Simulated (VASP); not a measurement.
# KTaH6 (P4/mmm) in VASP: single point with PBE

Aim: the single point of KTaH6 with PBE.

Program: VASP 6.6.1. These are calculated values, not measurements. Logs are shortened: lines on timing, memory, paths and dates and some standing lists are left out, and cuts for length are marked.

## 1. The cell of the first run

It takes space group P4/mmm (No. 123, tetragonal). Conventional cell: a = 3.929 Å, b = 3.929 Å, c = 9.118 Å, α = 90.00°, β = 90.00°, γ = 90.00°. Within 2.6 Å of K (site symmetry 4/mmm) lie 4 H at 1.96 Å. Ta (site symmetry 4/mmm) has 6 H at 1.85 to 1.96 Å within 2.5 Å. H (site symmetry mmm) has 2 K at 1.96 Å within 2.6 Å. Within 2.8 Å of H (site symmetry mmm) lie 2 Ta at 1.96 Å and 8 H at 2.70 to 2.78 Å. H (site symmetry 4mm) has 1 Ta at 1.85 Å within 2.5 Å.

## 2. Single point, PBE

INCAR reads:

```
PREC = Accurate
ENCUT = 500
EDIFF = 1E-6
ISMEAR = 0
SIGMA = 0.1
LREAL = False
LASPH = True
NELM = 120
ALGO = Normal
ISIF = 2
LWAVE = False
LCHARG = False
GGA = PE
NBANDS = 23
GGA_COMPAT = False
```

KPOINTS reads:

```
Automatic mesh
0
Gamma
  4 4 2
```

POSCAR reads:

```
KTaH6
1.0
    3.9287899537      0.0000000000      0.0000000000
    0.0000000000      3.9287899537      0.0000000000
    0.0000000000      0.0000000000      9.1181235797
K Ta H
1 1 6
Direct
    0.0000000000      0.0000000000      0.0000000000
    0.0000000000      0.0000000000      0.5000000000
    0.5000000000      0.0000000000      0.0000000000
    0.5000000000      0.0000000000      0.5000000000
    0.0000000000      0.5000000000      0.0000000000
    0.0000000000      0.5000000000      0.5000000000
    0.0000000000      0.0000000000      0.2967447938
    0.0000000000      0.0000000000      0.7032552062
```

Potentials or basis: VASP PAW PBE potentials, release 64 (K_sv, Ta_pv, H).

Run with:

```
$ cat potpaw_PBE.64/K_sv/POTCAR potpaw_PBE.64/Ta_pv/POTCAR potpaw_PBE.64/H/POTCAR > POTCAR
$ mpirun -np 1 vasp_std > vasp.out
```

OUTCAR:

```text
PREC = Accurate
   ENCUT = 500
   EDIFF = 1E-6
   ISMEAR = 0
   LREAL = False
   LASPH = True
   NELM = 120
   ISIF = 2
   GGA = PE

 ion  position               nearest neighbor table
   1  0.000  0.000  0.000-   3 1.96   5 1.96   5 1.96   3 1.96
   2  0.000  0.000  0.500-   7 1.85   8 1.85   4 1.96   6 1.96   6 1.96   4 1.96
   3  0.500  0.000  0.000-   1 1.96   1 1.96
   4  0.500  0.000  0.500-   2 1.96   2 1.96
   5  0.000  0.500  0.000-   1 1.96   1 1.96
   6  0.000  0.500  0.500-   2 1.96   2 1.96
   7  0.000  0.000  0.297-   2 1.85
   8  0.000  0.000  0.703-   2 1.85

  LATTYP: Found a simple tetragonal cell.
 ALAT       =     3.9287899537
 C/A-ratio  =     2.3208478150

  Lattice vectors:

 A1 = (   3.9287899537,   0.0000000000,   0.0000000000)
 A2 = (   0.0000000000,   3.9287899537,   0.0000000000)
 A3 = (   0.0000000000,   0.0000000000,   9.1181235797)

Analysis of symmetry for initial positions (statically):
=====================================================================
 Subroutine PRICEL returns:
 Original cell was already a primitive cell.

 Routine SETGRP: Setting up the symmetry group for a
 simple tetragonal supercell.

 Subroutine GETGRP returns: Found 16 space group operations
 (whereof 16 operations were pure point group operations)
 out of a pool of 16 trial point group operations.

The static configuration has the point symmetry D_4h.

Analysis of symmetry for dynamics (positions and initial velocities):
=====================================================================
 Subroutine PRICEL returns:
 Original cell was already a primitive cell.

 Routine SETGRP: Setting up the symmetry group for a
 simple tetragonal supercell.

 Subroutine GETGRP returns: Found 16 space group operations
 (whereof 16 operations were pure point group operations)
 out of a pool of 16 trial point group operations.

The dynamic configuration has the point symmetry D_4h.

 Subroutine INISYM returns: Found 16 space group operations
 (whereof 16 operations are pure point group operations),
 and found     1 'primitive' translations

----------------------------------------------------------------------------------------

                                     Primitive cell

  volume of cell :     140.7418

  direct lattice vectors                    reciprocal lattice vectors
     3.928789954  0.000000000  0.000000000     0.254531296  0.000000000  0.000000000
     0.000000000  3.928789954  0.000000000     0.000000000  0.254531296  0.000000000
     0.000000000  0.000000000  9.118123580     0.000000000  0.000000000  0.109671688

  length of vectors
     3.928789954  3.928789954  9.118123580     0.254531296  0.254531296  0.109671688

  position of ions in fractional coordinates (direct lattice)
     0.000000000  0.000000000  0.000000000
     0.000000000  0.000000000  0.500000000
     0.500000000  0.000000000  0.000000000
     0.500000000  0.000000000  0.500000000
     0.000000000  0.500000000  0.000000000
     0.000000000  0.500000000  0.500000000
     0.000000000  0.000000000  0.296744794
     0.000000000  0.000000000  0.703255206

  ion indices of the primitive-cell ions
   primitive index   ion index
                 1           1
                 2           2
                 3           3
                 4           4
                 5           5
                 6           6
                 7           7
                 8           8

----------------------------------------------------------------------------------------

 KPOINTS: Automatic mesh

Automatic generation of k-mesh.
 Grid dimensions read from file:
 generate k-points for:    4    4    2

 Generating k-lattice:

  Cartesian coordinates                     Fractional coordinates (reciprocal lattice)
     0.063632824  0.000000000  0.000000000     0.250000000  0.000000000  0.000000000
     0.000000000  0.063632824  0.000000000     0.000000000  0.250000000  0.000000000
     0.000000000  0.000000000  0.054835844     0.000000000  0.000000000  0.500000000

  Length of vectors
     0.063632824  0.063632824  0.054835844

  Shift w.r.t. Gamma in fractional coordinates (k-lattice)
     0.000000000  0.000000000  0.000000000

 Subroutine IBZKPT returns following result:
 ===========================================

 Found     12 irreducible k-points:

 Following reciprocal coordinates:
            Coordinates               Weight
  0.000000  0.000000  0.000000      1.000000
  0.250000  0.000000  0.000000      4.000000
  0.500000  0.000000  0.000000      2.000000
  0.250000  0.250000  0.000000      4.000000
  0.500000  0.250000  0.000000      4.000000
  0.500000  0.500000  0.000000      1.000000
  0.000000  0.000000  0.500000      1.000000
  0.250000  0.000000  0.500000      4.000000
  0.500000  0.000000  0.500000      2.000000
  0.250000  0.250000  0.500000      4.000000
  0.500000  0.250000  0.500000      4.000000
  0.500000  0.500000  0.500000      1.000000
   k-points           NKPTS =     12   k-points in BZ     NKDIM =     12   number of bands    NBANDS=     23
   number of dos      NEDOS =    301   number of ions     NIONS =      8
   total plane-waves  NPLWV =  63000
   dimension x,y,z NGX =    30 NGY =   30 NGZ =   70
   dimension x,y,z NGXF=    60 NGYF=   60 NGZF=  140
   ions per type =               1   1   6
   NGX,Y,Z   is equivalent  to a cutoff of  12.69, 12.69, 12.76 a.u.
   NGXF,Y,Z  is equivalent  to a cutoff of  25.39, 25.39, 25.53 a.u.
 SYSTEM =  unknown system
   PREC   = accura    normal or accurate (medium, high low for compatibility)
   ISTART =      0    job   : 0-new  1-cont  2-samecut
   ICHARG =      2    charge: 1-file 2-atom 10-const
   ISPIN  =      1    spin polarized calculation?
   LNONCOLLINEAR =      F non collinear calculations
   LSORBIT =      F    spin-orbit coupling
   LASPH  =      T    aspherical Exc in radial PAW
   ENCUT  =  500.0 eV  36.75 Ry    6.06 a.u.   7.16  7.16 16.62*2*pi/ulx,y,z
   NELM   =    120;   NELMIN=  2; NELMDL= -5     # of ELM steps
   EDIFF  = 0.1E-05   stopping-criterion for ELM
   LREAL  =      F    real-space projection
   EDIFFG = 0.1E-04   stopping-criterion for IOM
   NSW    =      0    number of steps for IOM
   IBRION =     -1    ionic relax: 0-MD 1-quasi-New 2-CG
   NFREE  =      0    steps in history (QN), initial steepest desc. (CG)
   ISIF   =      2    stress and relaxation
   ISYM   =      2    0-nonsym 1-usesym 2-fastsym
   POTIM  = 0.5000    time-step for ionic-motion
   TEBEG  =    0.0;   TEEND  =   0.0 temperature during run
   PSTRESS=    0.0 pullay stress
   NELECT =      26.0000    total number of electrons
   NUPDOWN=      -1.0000    fix difference up-down
   EMIN   =  10.00;   EMAX   =-10.00  energy-range for DOS
   EFERMI =   0.00;   METHOD = LEGACY
   ISMEAR =     0;   SIGMA  =   0.10  broadening in eV -4-tet -1-fermi 0-gaus
   EFERMI_NEDOS =   21; number of points for ismear=-14 and -15
   IALGO  =     38    algorithm
   IMIX   =      4    mixing-type and parameters
     AMIX     =   0.40;   BMIX     =  1.00
     AMIX_MAG =   1.60;   BMIX_MAG =  1.00
  volume/ion in A,a.u.               =      17.59       118.72
  Fermi-wavevector in a.u.,A,eV,Ry     =   0.932377  1.761937 11.827912  0.869327
  Thomas-Fermi vector in A             =   2.058968
   LORBIT       =      0    0 simple, 1 ext, 2 COOP (PROOUT), +10 PAW based schemes
   GGA     = PE    functional components
   LHFCALC =     F    Hartree Fock is set to
   AEXX    =    0.0000 exact exchange contribution
   IVDW    =     0    specifies the selected vdW correction
   LEPSILON=     F    determine dielectric tensor
   LRPA    =     F    only Hartree local field effects (RPA)
 non-spin polarized calculation
 Gauss-broadening in eV      SIGMA  =   0.10
  energy-cutoff  :      500.00
  volume of cell :      140.74
 maximum number of plane-waves:      3604
 NGX is ok and might be reduce to    30

 number of electron      25.9999998 magnetization

 Free energy of the ion-electron system (eV)
  ---------------------------------------------------
  ext. energy  EPLUGINS =         0.00000000
  ---------------------------------------------------
  free energy    TOTEN  =       -25.33524405 eV

  energy without entropy =      -25.30188692  energy(sigma->0) =      -25.31856549

 E-fermi :  -2.0444     XC(G=0):  -6.7063

 val. band max:       -2.0765703468   @ k =   0.5000   0.2500   0.0000
 cond. band min:      -2.0396979422   @ k =   0.2500   0.2500   0.5000
 fundamental gap:      0.0368724046
 Fermi energy:        -2.0443996068

 k-point     1 :       0.0000    0.0000    0.0000
  band No.  band energies     occupation
      1     -37.9351      2.00000
      2     -37.9351      2.00000
      3     -37.6739      2.00000
      4     -30.4053      2.00000
      5     -13.9268      2.00000
      6     -13.9268      2.00000
[... 15 lines left out ...]
     22       6.6156      0.00000
     23       7.0094      0.00000

 k-point     2 :       0.2500    0.0000    0.0000
  band No.  band energies     occupation
      1     -37.9549      2.00000
      2     -37.9343      2.00000
      3     -37.6730      2.00000
      4     -30.3911      2.00000
      5     -14.2183      2.00000
      6     -13.9155      2.00000
[... 15 lines left out ...]
     22       6.1549      0.00000
     23       6.8394      0.00000

 k-point     3 :       0.5000    0.0000    0.0000
  band No.  band energies     occupation
      1     -37.9746      2.00000
      2     -37.9334      2.00000
      3     -37.6720      2.00000
      4     -30.3767      2.00000
      5     -14.4833      2.00000
      6     -13.9042      2.00000
[... 15 lines left out ...]
     22       6.2237      0.00000
     23       6.8825      0.00000
[... 183 lines left out ...]
 k-point    11 :       0.5000    0.2500    0.5000
  band No.  band energies     occupation
      1     -37.9737      2.00000
      2     -37.9531      2.00000
      3     -37.6711      2.00000
      4     -30.3627      2.00000
      5     -14.4645      2.00000
      6     -14.1871      2.00000
[... 15 lines left out ...]
     22       5.6717      0.00000
     23       5.8314      0.00000

 k-point    12 :       0.5000    0.5000    0.5000
  band No.  band energies     occupation
      1     -37.9727      2.00000
      2     -37.9727      2.00000
      3     -37.6702      2.00000
      4     -30.3486      2.00000
      5     -14.4455      2.00000
      6     -14.4455      2.00000
[... 15 lines left out ...]
     22       5.6105      0.00000
     23       5.6907      0.00000

------------------------ aborting loop because EDIFF is reached ----------------------------------------

  FORCE on cell =-STRESS in cart. coord.  units (eV):
  Direction    XX          YY          ZZ          XY          YZ          ZX
  --------------------------------------------------------------------------------------
  -------------------------------------------------------------------------------------
  Total        0.0867172      0.0867172      0.0741265      0.0000000     -0.0000000      0.0000000
  in kB        0.9871723      0.9871723      0.8438415      0.0000000     -0.0000000      0.0000000
  external PRESSURE =       0.9393954 kB  Pullay stress =       0.0000000 kB

 VOLUME and BASIS-vectors are now :
 -----------------------------------------------------------------------------
  energy-cutoff  :      500.00
  volume of cell :      140.74
      direct lattice vectors                 reciprocal lattice vectors
     3.928789954  0.000000000  0.000000000     0.254531296  0.000000000  0.000000000
     0.000000000  3.928789954  0.000000000     0.000000000  0.254531296  0.000000000
     0.000000000  0.000000000  9.118123580     0.000000000  0.000000000  0.109671688

 POSITION                                       TOTAL-FORCE (eV/Angst)
 -----------------------------------------------------------------------------------
      0.00000      0.00000      0.00000         0.000000      0.000000      0.000000
      0.00000      0.00000      4.55906         0.000000      0.000000      0.000000
      1.96439      0.00000      0.00000         0.000000      0.000000      0.000000
      1.96439      0.00000      4.55906         0.000000      0.000000      0.000000
      0.00000      1.96439      0.00000         0.000000      0.000000      0.000000
      0.00000      1.96439      4.55906         0.000000      0.000000      0.000000
      0.00000      0.00000      2.70576        -0.000000      0.000000      0.034102
      0.00000      0.00000      6.41237         0.000000      0.000000     -0.034102
 -----------------------------------------------------------------------------------
    total drift:                               -0.000000      0.000000      0.000000

  FREE ENERGIE OF THE ION-ELECTRON SYSTEM (eV)
  ---------------------------------------------------
  free  energy   TOTEN  =       -25.3352440527 eV

  energy  without entropy=      -25.3018869212  energy(sigma->0) =      -25.31856549
```

Wall time 50 s (1 thread of Intel Xeon 8481C, shared host); peak memory 0.25 GiB.

Results:

```yaml
Free_energy: -25.3352 eV
Pressure: 0.1 GPa
Largest_force: 0.034 eV/Å
Band_gap_on_the_k_mesh: zero (bands 13 and 14 overlap by 0.13 eV)
```

Forces in eV/Å, atoms in the order of the input:
```
K    0.000  0.000  0.000
Ta   0.000  0.000  0.000
H    0.000  0.000  0.000
H    0.000  0.000  0.000
H    0.000  0.000  0.000
H    0.000  0.000  0.000
H    0.000  0.000  0.034
H    0.000  0.000 -0.034
```

Caveat: the k points lie up to 0.40 Å⁻¹ apart; spin-orbit coupling is left out, which moves the levels of the heavy elements.

The gap in the log of VASP goes by the Fermi energy; the results here count the filled bands.